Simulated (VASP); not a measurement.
# LiF (P1) in VASP: relaxation of cell and atoms with PBE

Aim: the relaxation of cell and atoms of LiF with PBE.

Program: VASP 6.6.1. These are calculated values, not measurements. Logs are shortened: lines on timing, memory, paths and dates and some standing lists are left out, and cuts for length are marked.

## (1) The cell of the first run

The typed cell holds 8 atoms: a = 3.988 Å, b = 5.183 Å, c = 5.071 Å, α = 80.54°, β = 67.35°, γ = 68.41°.

## (2) Relaxation of cell and atoms, PBE

The input, INCAR:

```
PREC = Accurate
ENCUT = 600
EDIFF = 1E-6
ISMEAR = 0
SIGMA = 0.1
LREAL = F
LASPH = T
NELM = 100
ALGO = Normal
ISIF = 3
LWAVE = F
LCHARG = F
GGA = PE
IBRION = 2
NSW = 80
EDIFFG = -0.025
```

The input, KPOINTS:

```
regular mesh
0
Gamma
  4 4 4
```

The input, POSCAR:

```
LiF
1.0
    0.0380219806     -0.0134942663      3.9876270240
   -3.4330482449      3.3564004953      1.9515896128
   -3.3340516517     -3.2708981685      1.9737100340
Li F
4 4
Direct
    0.6441680514      0.2192312684      0.5069719948
    0.1666968026      0.4948424637      0.1888205004
    0.9047291622      0.4197419985      0.7816102672
    0.2845551580      0.7721008877      0.5266645507
    0.1421061414      0.2588628041      0.5159432441
    0.8077659954      0.7701404010      0.4590509933
    0.7151536318      0.5401461249      0.1972491781
    0.3348250572      0.5249340517      0.8236892714
```

Potentials or basis: VASP PAW PBE potentials, release 64 (Li_sv, F).

Started as:

```
> cat potpaw_PBE.64/Li_sv/POTCAR potpaw_PBE.64/F/POTCAR > POTCAR
> mpirun -np 1 vasp_std > vasp.out
```

OUTCAR:

```text
PREC = Accurate
   ENCUT = 600
   EDIFF = 1E-6
   ISMEAR = 0
   LREAL = F
   LASPH = T
   NELM = 100
   ISIF = 3
   GGA = PE
   IBRION = 2
   NSW = 80
   EDIFFG = -0.025

 ion  position               nearest neighbor table
   1  0.644  0.219  0.507-   5 1.92   5 2.09   7 2.11   8 2.12   6 2.20   3 2.55   3 2.60
   2  0.167  0.495  0.189-   8 1.71   7 1.71   5 1.88   6 1.89
   3  0.905  0.420  0.782-   5 1.49   7 2.06   8 2.06   8 2.07   1 2.55   1 2.60
   4  0.285  0.772  0.527-   8 1.83   6 1.98   7 2.03   6 2.06
   5  0.142  0.259  0.516-   3 1.49   2 1.88   1 1.92   1 2.09
   6  0.808  0.770  0.459-   2 1.89   4 1.98   4 2.06   1 2.20
   7  0.715  0.540  0.197-   2 1.71   4 2.03   3 2.06   1 2.11
   8  0.335  0.525  0.824-   2 1.71   4 1.83   3 2.06   3 2.07   1 2.12

  LATTYP: Found a triclinic cell.
 ALAT       =     5.1826582517
 B/A-ratio  =     1.9941945497
 C/A-ratio  =     1.3132502602
 COS(alpha) =     0.0044625085
 COS(beta)  =     0.6682842568
 COS(gamma) =     0.7048271889

  Lattice vectors:

 A1 = (   3.4330482449,  -3.3564004953,  -1.9515896128)
 A2 = (   0.0229526320,  -6.6003101312,  -7.9531336268)
 A3 = (   6.8051218772,  -0.0989965931,   0.0623273772)

Analysis of symmetry for initial positions (statically):
=====================================================================
 Subroutine PRICEL returns:
 Original cell was already a primitive cell.

 Routine SETGRP: Setting up the symmetry group for a
 triclinic supercell.

 Subroutine GETGRP returns: Found  1 space group operations
 (whereof  1 operations were pure point group operations)
 out of a pool of  2 trial point group operations.

The static configuration has the point symmetry C_1 .

Analysis of symmetry for dynamics (positions and initial velocities):
=====================================================================
 Subroutine PRICEL returns:
 Original cell was already a primitive cell.

 Routine SETGRP: Setting up the symmetry group for a
 triclinic supercell.

 Subroutine GETGRP returns: Found  1 space group operations
 (whereof  1 operations were pure point group operations)
 out of a pool of  2 trial point group operations.

The dynamic configuration has the point symmetry C_1 .

 Subroutine INISYM returns: Found  1 space group operations
 (whereof  1 operations are pure point group operations),
 and found     1 'primitive' translations

----------------------------------------------------------------------------------------

                                     Primitive cell

  volume of cell :      89.8918

  direct lattice vectors                    reciprocal lattice vectors
     0.038021981 -0.013494266  3.987627024     0.144707412  0.002994057  0.249406059
    -3.433048245  3.356400495  1.951589613    -0.144801702  0.148734326  0.001884005
    -3.334051652 -3.270898169  1.973710034    -0.149183864 -0.153116487  0.000904315

  length of vectors
     3.987831121  5.182658252  5.070523301     0.288361894  0.207588493  0.213778628

  position of ions in fractional coordinates (direct lattice)
     0.644168051  0.219231268  0.506971995
     0.166696803  0.494842464  0.188820500
     0.904729162  0.419741999  0.781610267
     0.284555158  0.772100888  0.526664551
     0.142106141  0.258862804  0.515943244
     0.807765995  0.770140401  0.459050993
     0.715153632  0.540146125  0.197249178
     0.334825057  0.524934052  0.823689271

  ion indices of the primitive-cell ions
   primitive index   ion index
                 1           1
                 2           2
                 3           3
                 4           4
                 5           5
                 6           6
                 7           7
                 8           8

----------------------------------------------------------------------------------------

 KPOINTS: regular mesh

Automatic generation of k-mesh.
 Grid dimensions read from file:
 generate k-points for:    4    4    4

 Generating k-lattice:

  Cartesian coordinates                     Fractional coordinates (reciprocal lattice)
     0.036176853  0.000748514  0.062351515     0.250000000 -0.000000000  0.000000000
    -0.036200426  0.037183581  0.000471001     0.000000000  0.250000000  0.000000000
    -0.037295966 -0.038279122  0.000226079    -0.000000000 -0.000000000  0.250000000

  Length of vectors
     0.072090473  0.051897123  0.053444657

  Shift w.r.t. Gamma in fractional coordinates (k-lattice)
     0.000000000  0.000000000  0.000000000

 Subroutine IBZKPT returns following result:
 ===========================================

 Found     36 irreducible k-points:

 Following reciprocal coordinates:
            Coordinates               Weight
  0.000000  0.000000  0.000000      1.000000
  0.250000  0.000000  0.000000      2.000000
  0.500000  0.000000  0.000000      1.000000
  0.000000  0.250000  0.000000      2.000000
  0.250000  0.250000  0.000000      2.000000
  0.500000  0.250000  0.000000      2.000000
[... 16 lines left out ...]
  0.000000 -0.250000  0.250000      2.000000
  0.250000 -0.250000  0.250000      2.000000
 [... further k-points ...]
   k-points           NKPTS =     36   k-points in BZ     NKDIM =     36   number of bands    NBANDS=     25
   number of dos      NEDOS =    301   number of ions     NIONS =      8
   total plane-waves  NPLWV =  56448
   dimension x,y,z NGX =    32 NGY =   42 NGZ =   42
   dimension x,y,z NGXF=    64 NGYF=   84 NGZF=   84
   ions per type =               4   4
   NGX,Y,Z   is equivalent  to a cutoff of  13.34, 13.47, 13.77 a.u.
   NGXF,Y,Z  is equivalent  to a cutoff of  26.68, 26.94, 27.54 a.u.
 SYSTEM =  unknown system
   PREC   = accura    normal or accurate (medium, high low for compatibility)
   ISTART =      0    job   : 0-new  1-cont  2-samecut
   ICHARG =      2    charge: 1-file 2-atom 10-const
   ISPIN  =      1    spin polarized calculation?
   LNONCOLLINEAR =      F non collinear calculations
   LSORBIT =      F    spin-orbit coupling
   LASPH  =      T    aspherical Exc in radial PAW
   ENCUT  =  600.0 eV  44.10 Ry    6.64 a.u.   7.96 10.35 10.13*2*pi/ulx,y,z
   NELM   =    100;   NELMIN=  2; NELMDL= -5     # of ELM steps
   EDIFF  = 0.1E-05   stopping-criterion for ELM
   LREAL  =      F    real-space projection
   EDIFFG = -.3E-01   stopping-criterion for IOM
   NSW    =     80    number of steps for IOM
   IBRION =      2    ionic relax: 0-MD 1-quasi-New 2-CG
   NFREE  =      1    steps in history (QN), initial steepest desc. (CG)
   ISIF   =      3    stress and relaxation
   ISYM   =      2    0-nonsym 1-usesym 2-fastsym
   POTIM  = 0.5000    time-step for ionic-motion
   TEBEG  =    0.0;   TEEND  =   0.0 temperature during run
   PSTRESS=    0.0 pullay stress
   NELECT =      40.0000    total number of electrons
   NUPDOWN=      -1.0000    fix difference up-down
   EMIN   =  10.00;   EMAX   =-10.00  energy-range for DOS
   EFERMI =   0.00;   METHOD = LEGACY
   ISMEAR =     0;   SIGMA  =   0.10  broadening in eV -4-tet -1-fermi 0-gaus
   EFERMI_NEDOS =   21; number of points for ismear=-14 and -15
   IALGO  =     38    algorithm
   IMIX   =      4    mixing-type and parameters
     AMIX     =   0.40;   BMIX     =  1.00
     AMIX_MAG =   1.60;   BMIX_MAG =  1.00
  volume/ion in A,a.u.               =      11.24        75.83
  Fermi-wavevector in a.u.,A,eV,Ry     =   1.249841  2.361857 21.253696  1.562103
  Thomas-Fermi vector in A             =   2.383863
   LORBIT       =      0    0 simple, 1 ext, 2 COOP (PROOUT), +10 PAW based schemes
   GGA     = PE    functional components
   LHFCALC =     F    Hartree Fock is set to
   AEXX    =    0.0000 exact exchange contribution
   IVDW    =     0    specifies the selected vdW correction
   LEPSILON=     F    determine dielectric tensor
   LRPA    =     F    only Hartree local field effects (RPA)
 conjugate gradient relaxation of ions
 non-spin polarized calculation
 Gauss-broadening in eV      SIGMA  =   0.10
  energy-cutoff  :      600.00
  volume of cell :       89.89
 maximum number of plane-waves:      3022
   NGX = 15   NGY = 21   NGZ = 21

--------------------------------------- Ionic step        1  -------------------------------------------

 number of electron      40.0000008 magnetization

 Free energy of the ion-electron system (eV)
  ---------------------------------------------------
  ext. energy  EPLUGINS =         0.00000000
  ---------------------------------------------------
  free energy    TOTEN  =       -35.97532048 eV

  energy without entropy =      -35.97532048  energy(sigma->0) =      -35.97532048

------------------------ aborting loop because EDIFF is reached ----------------------------------------

  FORCE on cell =-STRESS in cart. coord.  units (eV):
  Direction    XX          YY          ZZ          XY          YZ          ZX
  --------------------------------------------------------------------------------------
  -------------------------------------------------------------------------------------
  Total        8.2187931      1.2453193      1.8928714      2.6732268     -0.0460262     -1.1393206
  in kB      146.4867923     22.1958175     33.7373942     47.6459764     -0.8203433    -20.3065598
  external PRESSURE =      67.4733347 kB  Pullay stress =       0.0000000 kB
[... 107 lines left out ...]
  FREE ENERGIE OF THE ION-ELECTRON SYSTEM (eV)
  ---------------------------------------------------
  free  energy   TOTEN  =       -37.7178845711 eV

  energy  without entropy=      -37.7178845711  energy(sigma->0) =      -37.71788457

[... ionic steps 4 to 13 ...]

--------------------------------------- Ionic step       14  -------------------------------------------

 number of electron      39.9999998 magnetization

------------------------ aborting loop because EDIFF is reached ----------------------------------------
[... 79 lines left out ...]
--------------------------------------- Ionic step       16  -------------------------------------------

 number of electron      40.0000000 magnetization

 Free energy of the ion-electron system (eV)
  ---------------------------------------------------
  ext. energy  EPLUGINS =         0.00000000
  ---------------------------------------------------
  free energy    TOTEN  =       -38.39915233 eV

  energy without entropy =      -38.39915233  energy(sigma->0) =      -38.39915233

 E-fermi :  -2.1992     XC(G=0):  -8.2312

 val. band max:       -2.6374541770   @ k =   0.0000   0.0000   0.0000
 cond. band min:       4.3054761998   @ k =   0.0000   0.0000   0.0000
 fundamental gap:      6.9429303768
 Fermi energy:        -2.1992420924

 k-point     1 :       0.0000    0.0000    0.0000
  band No.  band energies     occupation
      1     -43.5832      2.00000
      2     -43.5304      2.00000
      3     -43.5216      2.00000
      4     -43.5147      2.00000
      5     -22.3935      2.00000
      6     -22.0690      2.00000
[... 661 lines left out ...]
     24      10.0675      0.00000
     25      10.7500      0.00000

 [... further k-points ...]

------------------------ aborting loop because EDIFF is reached ----------------------------------------

  FORCE on cell =-STRESS in cart. coord.  units (eV):
  Direction    XX          YY          ZZ          XY          YZ          ZX
  --------------------------------------------------------------------------------------
  -------------------------------------------------------------------------------------
  Total       -0.0261190      0.0469581     -0.0317298      0.0062184     -0.0002463     -0.0031864
  in kB       -0.4792230      0.8615722     -0.5821680      0.1140934     -0.0045199     -0.0584633
  external PRESSURE =      -0.0666063 kB  Pullay stress =       0.0000000 kB
[... 23 lines left out ...]
  FREE ENERGIE OF THE ION-ELECTRON SYSTEM (eV)
  ---------------------------------------------------
  free  energy   TOTEN  =       -38.3991523335 eV

  energy  without entropy=      -38.3991523335  energy(sigma->0) =      -38.39915233

 reached required accuracy - stopping structural energy minimisation
```

Wall time 7 min (1 thread of Intel Xeon 6975P-C (Granite Rapids), shared host); peak memory 0.26 GiB.

Results:

* Free energy: -38.3992 eV
* Relaxed volume: 10.92 Å³/atom
* Relaxed cell: a = 4.020 Å, b = 5.078 Å, c = 5.076 Å, α = 78.98°, β = 66.68°, γ = 66.69°
* Space group after relaxing (to 0.1 Å): Ibam (No. 72)
* Energy gained by relaxing: 303.0 meV/atom
* Ionic steps: 16
* Pressure after relaxing: 0.0 GPa
* Largest force after relaxing: 0.023 eV/Å
* Band gap on the k mesh: 6.94 eV

Forces in eV/Å, atoms in the order of the input:
```
Li  -0.005 -0.007  0.003
Li   0.007 -0.015  0.002
Li  -0.015  0.013  0.000
Li   0.012  0.015 -0.012
F   -0.009  0.002  0.001
F    0.011  0.002  0.001
F    0.013 -0.006  0.004
F   -0.013 -0.004  0.001
```

The path:
| step | energy change (eV) | largest force (eV/Å) | pressure (GPa) | volume (Å³) |
| --- | --- | --- | --- | --- |
| 1 | 0.0000 | 4.9131 | 6.75 | 89.89 |
| 2 | -1.7155 | 1.2270 | -2.49 | 96.11 |
| 3 | -1.7426 | 1.1240 | -2.76 | 96.68 |
| 4 | -1.7697 | 0.9552 | -3.15 | 97.81 |
| 5 | -1.7716 | 0.9152 | -3.27 | 98.14 |
| 6 | -2.0183 | 0.7373 | -2.35 | 94.83 |
| 7 | -2.2338 | 0.8392 | 2.43 | 85.71 |
| 8 | -2.2603 | 0.7407 | 0.72 | 88.17 |
| 9 | -2.3575 | 0.3420 | 0.04 | 88.23 |
| 10 | -2.4004 | 0.1632 | -0.31 | 88.28 |
| 11 | -2.4138 | 0.1135 | -0.15 | 87.77 |
| 12 | -2.4202 | 0.1148 | 0.17 | 87.03 |
| 13 | -2.4203 | 0.1023 | 0.13 | 87.11 |
| 14 | -2.4230 | 0.0451 | 0.02 | 87.27 |
| 15 | -2.4232 | 0.0369 | -0.02 | 87.34 |
| 16 | -2.4238 | 0.0226 | -0.01 | 87.32 |

Final structure:
```xyz
8
Lattice="0.0016 0.0000 4.0199 -3.3661 3.2272 2.0113 -3.3595 -3.2309 2.0113" Properties=species:S:1:pos:R:3 pbc="T T T"
Li   -2.3828   -0.9534    4.0198
Li   -2.4050    0.9731    2.0104
Li   -4.3170   -0.9759    6.0319
Li   -4.3429    0.9478    4.0254
F    -2.3616   -0.9842    2.0102
F    -4.3631    0.9796    6.0313
F    -2.3870    1.0061    4.0198
F    -4.3367   -1.0077    4.0211
```

Levels at points of the mesh, in eV from the valence-band top:
```
           k point  band 18  band 19  band 20  band 21  band 22  band 23
(0.00, 0.00, 0.00)    -0.26    -0.26     0.00     6.94    12.04    12.49
(0.50, 0.00, 0.00)    -0.40    -0.16    -0.15     9.54     9.63    11.91
(0.00, 0.50, 0.00)    -0.36    -0.36    -0.24     7.95    10.28    12.88
(0.50, 0.50, 0.00)    -0.41    -0.14    -0.14     9.50     9.59    11.77
(0.00, 0.00, 0.50)    -0.36    -0.35    -0.24     7.95    10.28    12.86
(0.50, 0.00, 0.50)    -0.41    -0.14    -0.14     9.50     9.59    11.77
(0.00, 0.50, 0.50)    -0.69    -0.66    -0.38     8.89    11.00    11.33
(0.50, 0.50, 0.50)    -0.40    -0.16    -0.15     9.54     9.63    11.91
```

Caveat: the k points lie up to 0.46 Å⁻¹ apart in the final cell; the cutoff is under 1.25 times the usual one of these potentials, so pressure, stress and relaxed cells hold a basis-set (Pulay) error.
